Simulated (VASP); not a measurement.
## AgPd: single point with PBE

System: AgPd, a slab with vacuum.

```
Pd Ag
1.0
     2.82389    0.00000    0.00000
    -1.41194    2.44556    0.00000
     0.00000    0.00000   26.58589
Pd Ag
3 3
Direct
  0.33333 0.66667 0.28210
  0.00000 0.00000 0.45642
  0.66667 0.33333 0.63074
  0.66667 0.33333 0.36926
  0.33333 0.66667 0.54358
  0.00000 0.00000 0.71790
```

```
Program             : VASP 6.6.1
Task                : single point
Functional          : PBE
Potentials or basis : VASP PAW PBE potentials, release 64 (Pd, Ag)
Cutoff              : 400 eV
k mesh              : 11 × 11 × 1
Occupations         : fermi-dirac, width 0.05 eV
Spin                : no spin polarisation
```

The largest force is 0.108 eV/Å and the band gap on the k mesh is zero (an odd number of electrons rules out a gap without spin polarisation).

Forces on the atoms (eV/Å):
```
Pd   0.000  0.000 -0.065
Pd   0.000  0.000  0.044
Pd   0.000  0.000  0.060
Ag   0.000  0.000 -0.100
Ag   0.000  0.000 -0.047
Ag   0.000  0.000  0.108
```

Levels at points of the mesh, in eV from the Fermi level:
```
           k point  band 29  band 30  band 31  band 32  band 33  band 34  band 35  band 36
(0.00, 0.00, 0.00)    -1.10    -0.69    -0.69    -0.54    -0.54    -0.28    -0.28     0.35
```

Run time: 2.5 min on 1 thread of Intel Xeon 8481C, with other jobs on the host, peak memory 0.26 GiB.
